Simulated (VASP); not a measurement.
# Zn2SbO4 (I4/mmm) in VASP: single point with PBE

Aim: the single point of Zn2SbO4 with PBE.

All numbers are computed with VASP 6.6.1; they aren't measurements. Logs are shortened: lines on timing, memory, paths and dates and some standing lists are left out, and cuts for length are marked.

**1. The cell of the first run**

It takes space group I4/mmm (No. 139, tetragonal). The conventional cell has a = 5.530 Å, b = 5.530 Å, c = 5.972 Å, α = 90.00°, β = 90.00°, γ = 90.00°. Within 2.6 Å of Zn (site symmetry -4m2) lie 4 O at 1.96 Å. Sb (site symmetry 4/mmm) has 8 O at 2.46 Å and 8 Zn at 3.14 Å within 3.2 Å. Within 2.6 Å of O (site symmetry 2/m) lie 2 Zn at 1.96 Å and 2 Sb at 2.46 Å.

The cell was generated, and may not be a known phase.

**2. Single point, PBE**

Contents of INCAR:

```
SYSTEM = Zn2SbO4
PREC = Accurate
ENCUT = 600
EDIFF = 1E-6
ISMEAR = 0
SIGMA = 0.2
LREAL = .FALSE.
LASPH = .TRUE.
NELM = 120
ALGO = Normal
ISIF = 2
LWAVE = .FALSE.
LCHARG = .FALSE.
GGA = PE
NBANDS = 36
GGA_COMPAT = .FALSE.
```

Contents of KPOINTS:

```
Automatic mesh
0
G
  4 4 4
  0 0 0
```

Contents of POSCAR:

```
Zn2SbO4
1.0
   -2.7649068419      2.7649068419      2.9860391984
    2.7649068419     -2.7649068419      2.9860391984
    2.7649068419      2.7649068419     -2.9860391984
Zn Sb O
2 1 4
Direct
    0.7500000000      0.2500000000      0.5000000000
    0.2500000000      0.7500000000      0.5000000000
    0.5000000000      0.5000000000      0.0000000000
    0.5000000000      0.5000000000      0.5000000000
    0.0000000000      0.0000000000      0.5000000000
    0.5000000000      0.0000000000      0.0000000000
    0.0000000000      0.5000000000      0.0000000000
```

Potentials or basis: VASP PAW PBE potentials, release 64 (Zn, Sb, O).

The run is started by

```sh
$ cat potpaw_PBE.64/Zn/POTCAR potpaw_PBE.64/Sb/POTCAR potpaw_PBE.64/O/POTCAR > POTCAR
$ mpirun -np 1 vasp_std > vasp.out
```

OUTCAR:

```text
SYSTEM = Zn2SbO4
   PREC = Accurate
   ENCUT = 600
   EDIFF = 1E-6
   ISMEAR = 0
   LREAL = .FALSE.
   LASPH = .TRUE.
   NELM = 120
   ISIF = 2
   GGA = PE

 ion  position               nearest neighbor table
   1  0.750  0.250  0.500-   4 1.96   5 1.96   7 1.96   6 1.96   2 2.99   2 2.99   3 3.14   3 3.14
                             3 3.14   3 3.14
   2  0.250  0.750  0.500-   4 1.96   5 1.96   6 1.96   7 1.96   1 2.99   1 2.99   3 3.14   3 3.14
                             3 3.14   3 3.14
   3  0.500  0.500  0.000-   4 2.46   5 2.46   6 2.46   7 2.46   4 2.46   6 2.46   7 2.46   5 2.46
                             2 3.14   2 3.14   1 3.14   1 3.14   1 3.14   2 3.14   1 3.14   2 3.14
   4  0.500  0.500  0.500-   1 1.96   2 1.96   3 2.46   3 2.46
   5  0.000  0.000  0.500-   1 1.96   2 1.96   3 2.46   3 2.46
   6  0.500  0.000  0.000-   1 1.96   2 1.96   3 2.46   3 2.46
   7  0.000  0.500  0.000-   2 1.96   1 1.96   3 2.46   3 2.46

  LATTYP: Found a body centered tetragonal cell.
 ALAT       =     5.5298136838
 C/A-ratio  =     1.0799782304

  Lattice vectors:

 A1 = (  -2.7649068419,   2.7649068419,   2.9860391984)
 A2 = (   2.7649068419,  -2.7649068419,   2.9860391984)
 A3 = (   2.7649068419,   2.7649068419,  -2.9860391984)

Analysis of symmetry for initial positions (statically):
=====================================================================
 Subroutine PRICEL returns:
 Original cell was already a primitive cell.

 Routine SETGRP: Setting up the symmetry group for a
 body centered tetragonal supercell.

 Subroutine GETGRP returns: Found 16 space group operations
 (whereof 16 operations were pure point group operations)
 out of a pool of 16 trial point group operations.

The static configuration has the point symmetry D_4h.

Analysis of symmetry for dynamics (positions and initial velocities):
=====================================================================
 Subroutine PRICEL returns:
 Original cell was already a primitive cell.

 Routine SETGRP: Setting up the symmetry group for a
 body centered tetragonal supercell.

 Subroutine GETGRP returns: Found 16 space group operations
 (whereof 16 operations were pure point group operations)
 out of a pool of 16 trial point group operations.

The dynamic configuration has the point symmetry D_4h.

 Subroutine INISYM returns: Found 16 space group operations
 (whereof 16 operations are pure point group operations),
 and found     1 'primitive' translations

----------------------------------------------------------------------------------------

                                     Primitive cell

  volume of cell :      91.3096

  direct lattice vectors                    reciprocal lattice vectors
    -2.764906842  2.764906842  2.986039198     0.000000000  0.180837919  0.167445893
     2.764906842 -2.764906842  2.986039198     0.180837919  0.000000000  0.167445893
     2.764906842  2.764906842 -2.986039198     0.180837919  0.180837919  0.000000000

  length of vectors
     4.919944083  4.919944083  4.919944083     0.246455838  0.246455838  0.255743438

  position of ions in fractional coordinates (direct lattice)
     0.750000000  0.250000000  0.500000000
     0.250000000  0.750000000  0.500000000
     0.500000000  0.500000000  0.000000000
     0.500000000  0.500000000  0.500000000
     1.000000000  1.000000000  0.500000000
     0.500000000  0.000000000  0.000000000
     0.000000000  0.500000000  0.000000000

  ion indices of the primitive-cell ions
   primitive index   ion index
                 1           1
                 2           2
                 3           3
                 4           4
                 5           5
                 6           6
                 7           7

----------------------------------------------------------------------------------------

 KPOINTS: Automatic mesh

Automatic generation of k-mesh.
 Grid dimensions read from file:
 generate k-points for:    4    4    4

 Generating k-lattice:

  Cartesian coordinates                     Fractional coordinates (reciprocal lattice)
     0.000000000  0.045209480  0.041861473     0.250000000  0.000000000 -0.000000000
     0.045209480  0.000000000  0.041861473     0.000000000  0.250000000 -0.000000000
     0.045209480  0.045209480  0.000000000     0.000000000  0.000000000  0.250000000

  Length of vectors
     0.061613959  0.061613959  0.063935859

  Shift w.r.t. Gamma in fractional coordinates (k-lattice)
     0.000000000  0.000000000  0.000000000

 Subroutine IBZKPT returns following result:
 ===========================================

 Found     13 irreducible k-points:

 Following reciprocal coordinates:
            Coordinates               Weight
  0.000000  0.000000  0.000000      1.000000
  0.250000  0.000000  0.000000      8.000000
  0.500000  0.000000  0.000000      4.000000
  0.250000  0.250000  0.000000      8.000000
  0.500000  0.250000  0.000000     16.000000
 -0.250000  0.250000  0.000000      4.000000
  0.500000  0.500000  0.000000      2.000000
  0.250000  0.250000  0.250000      2.000000
 -0.250000  0.250000  0.250000      4.000000
  0.500000  0.500000  0.250000      4.000000
 -0.250000  0.500000  0.250000      8.000000
 -0.250000 -0.250000  0.250000      2.000000
  0.500000  0.500000  0.500000      1.000000
   k-points           NKPTS =     13   k-points in BZ     NKDIM =     13   number of bands    NBANDS=     36
   number of dos      NEDOS =    301   number of ions     NIONS =      7
   total plane-waves  NPLWV =  64000
   dimension x,y,z NGX =    40 NGY =   40 NGZ =   40
   dimension x,y,z NGXF=    80 NGYF=   80 NGZF=   80
   ions per type =               2   1   4
   NGX,Y,Z   is equivalent  to a cutoff of  13.52, 13.52, 13.52 a.u.
   NGXF,Y,Z  is equivalent  to a cutoff of  27.03, 27.03, 27.03 a.u.
 SYSTEM =  Zn2SbO4
   PREC   = accura    normal or accurate (medium, high low for compatibility)
   ISTART =      0    job   : 0-new  1-cont  2-samecut
   ICHARG =      2    charge: 1-file 2-atom 10-const
   ISPIN  =      1    spin polarized calculation?
   LNONCOLLINEAR =      F non collinear calculations
   LSORBIT =      F    spin-orbit coupling
   LASPH  =      T    aspherical Exc in radial PAW
   ENCUT  =  600.0 eV  44.10 Ry    6.64 a.u.   9.83  9.83  9.83*2*pi/ulx,y,z
   NELM   =    120;   NELMIN=  2; NELMDL= -5     # of ELM steps
   EDIFF  = 0.1E-05   stopping-criterion for ELM
   LREAL  =      F    real-space projection
   EDIFFG = 0.1E-04   stopping-criterion for IOM
   NSW    =      0    number of steps for IOM
   IBRION =     -1    ionic relax: 0-MD 1-quasi-New 2-CG
   NFREE  =      0    steps in history (QN), initial steepest desc. (CG)
   ISIF   =      2    stress and relaxation
   ISYM   =      2    0-nonsym 1-usesym 2-fastsym
   POTIM  = 0.5000    time-step for ionic-motion
   TEBEG  =    0.0;   TEEND  =   0.0 temperature during run
   PSTRESS=    0.0 pullay stress
   NELECT =      53.0000    total number of electrons
   NUPDOWN=      -1.0000    fix difference up-down
   EMIN   =  10.00;   EMAX   =-10.00  energy-range for DOS
   EFERMI =   0.00;   METHOD = LEGACY
   ISMEAR =     0;   SIGMA  =   0.20  broadening in eV -4-tet -1-fermi 0-gaus
   EFERMI_NEDOS =   21; number of points for ismear=-14 and -15
   IALGO  =     38    algorithm
   IMIX   =      4    mixing-type and parameters
     AMIX     =   0.40;   BMIX     =  1.00
     AMIX_MAG =   1.60;   BMIX_MAG =  1.00
  volume/ion in A,a.u.               =      13.04        88.03
  Fermi-wavevector in a.u.,A,eV,Ry     =   1.365614  2.580636 25.373526  1.864902
  Thomas-Fermi vector in A             =   2.491827
   LORBIT       =      0    0 simple, 1 ext, 2 COOP (PROOUT), +10 PAW based schemes
   GGA     = PE    functional components
   LHFCALC =     F    Hartree Fock is set to
   AEXX    =    0.0000 exact exchange contribution
   IVDW    =     0    specifies the selected vdW correction
   LEPSILON=     F    determine dielectric tensor
   LRPA    =     F    only Hartree local field effects (RPA)
 non-spin polarized calculation
 Gauss-broadening in eV      SIGMA  =   0.20
  energy-cutoff  :      600.00
  volume of cell :       91.31
 maximum number of plane-waves:      3072
   NGX = 19   NGY = 19   NGZ = 19

 number of electron      52.9999992 magnetization

 Free energy of the ion-electron system (eV)
  ---------------------------------------------------
  ext. energy  EPLUGINS =         0.00000000
  ---------------------------------------------------
  free energy    TOTEN  =       -31.21486941 eV

  energy without entropy =      -31.15359378  energy(sigma->0) =      -31.18423160

 E-fermi :   3.1104     XC(G=0): -10.5934

 val. band max:        3.0061984578   @ k =   0.5000   0.5000   0.0000
 cond. band min:       3.1682464072   @ k =  -0.2500   0.5000   0.2500
 fundamental gap:      0.1620479494
 Fermi energy:         3.1104133701

 k-point     1 :       0.0000    0.0000    0.0000
  band No.  band energies     occupation
      1     -15.3121      2.00000
      2     -13.7122      2.00000
      3     -13.7122      2.00000
      4     -13.6670      2.00000
      5      -4.2116      2.00000
      6      -4.0103      2.00000
[... 28 lines left out ...]
     35      14.4371      0.00000
     36      14.4371      0.00000

 k-point     2 :       0.2500    0.0000    0.0000
  band No.  band energies     occupation
      1     -15.0864      2.00000
      2     -13.9461      2.00000
      3     -13.7453      2.00000
      4     -13.6944      2.00000
      5      -5.1235      2.00000
      6      -3.9554      2.00000
[... 28 lines left out ...]
     35      14.5377      0.00000
     36      14.5736      0.00000
[... 388 lines left out ...]
     35      14.0213      0.00000
     36      14.0214      0.00000

 k-point    13 :       0.5000    0.5000    0.5000
  band No.  band energies     occupation
      1     -14.6552      2.00000
      2     -14.1468      2.00000
      3     -14.1468      2.00000
      4     -13.4246      2.00000
      5      -7.1789      2.00000
      6      -4.4481      2.00000
[... 28 lines left out ...]
     35      13.0368      0.00000
     36      14.9391      0.00000

------------------------ aborting loop because EDIFF is reached ----------------------------------------

  FORCE on cell =-STRESS in cart. coord.  units (eV):
  Direction    XX          YY          ZZ          XY          YZ          ZX
  --------------------------------------------------------------------------------------
  -------------------------------------------------------------------------------------
  Total       -0.0525771     -0.0525771     -0.6572656      0.0000000      0.0000000     -0.0000000
  in kB       -0.9225525     -0.9225525    -11.5328059      0.0000000      0.0000000     -0.0000000
  external PRESSURE =      -4.4593036 kB  Pullay stress =       0.0000000 kB

 VOLUME and BASIS-vectors are now :
 -----------------------------------------------------------------------------
  energy-cutoff  :      600.00
  volume of cell :       91.31
      direct lattice vectors                 reciprocal lattice vectors
    -2.764906842  2.764906842  2.986039198     0.000000000  0.180837919  0.167445893
     2.764906842 -2.764906842  2.986039198     0.180837919  0.000000000  0.167445893
     2.764906842  2.764906842 -2.986039198     0.180837919  0.180837919  0.000000000

 POSITION                                       TOTAL-FORCE (eV/Angst)
 -----------------------------------------------------------------------------------
      0.00000      2.76491      1.49302         0.000000     -0.000000      0.000000
      2.76491      0.00000      1.49302         0.000000      0.000000     -0.000000
      0.00000      0.00000      2.98604        -0.000000      0.000000     -0.000000
      1.38245      1.38245      1.49302        -0.000000      0.000000     -0.000000
      1.38245      1.38245     -1.49302        -0.000000      0.000000     -0.000000
     -1.38245      1.38245      1.49302        -0.000000      0.000000     -0.000000
      1.38245     -1.38245      1.49302        -0.000000      0.000000     -0.000000
 -----------------------------------------------------------------------------------
    total drift:                                0.000000     -0.000000      0.000000

  FREE ENERGIE OF THE ION-ELECTRON SYSTEM (eV)
  ---------------------------------------------------
  free  energy   TOTEN  =       -31.2148694148 eV

  energy  without entropy=      -31.1535937849  energy(sigma->0) =      -31.18423160
```

Run time: 66 s. Hardware: 1 thread of Intel Xeon (Emerald Rapids), shared host; peak memory 0.26 GiB.

What came out:

```yaml
Free_energy: -31.2149 eV
Pressure: -0.4 GPa
Band_gap_on_the_k_mesh: zero (an odd number of electrons rules out a gap without spin polarisation)
```

Caveat: the k points lie up to 0.39 Å⁻¹ apart, too coarse for converged energies and pressures of a metal; spin-orbit coupling is left out, which moves the levels of the heavy elements; an odd number of electrons without spin polarisation forces a metal; a magnetic or distorted state may lie lower.

The gap in the log of VASP goes by the Fermi energy; the results here count the filled bands.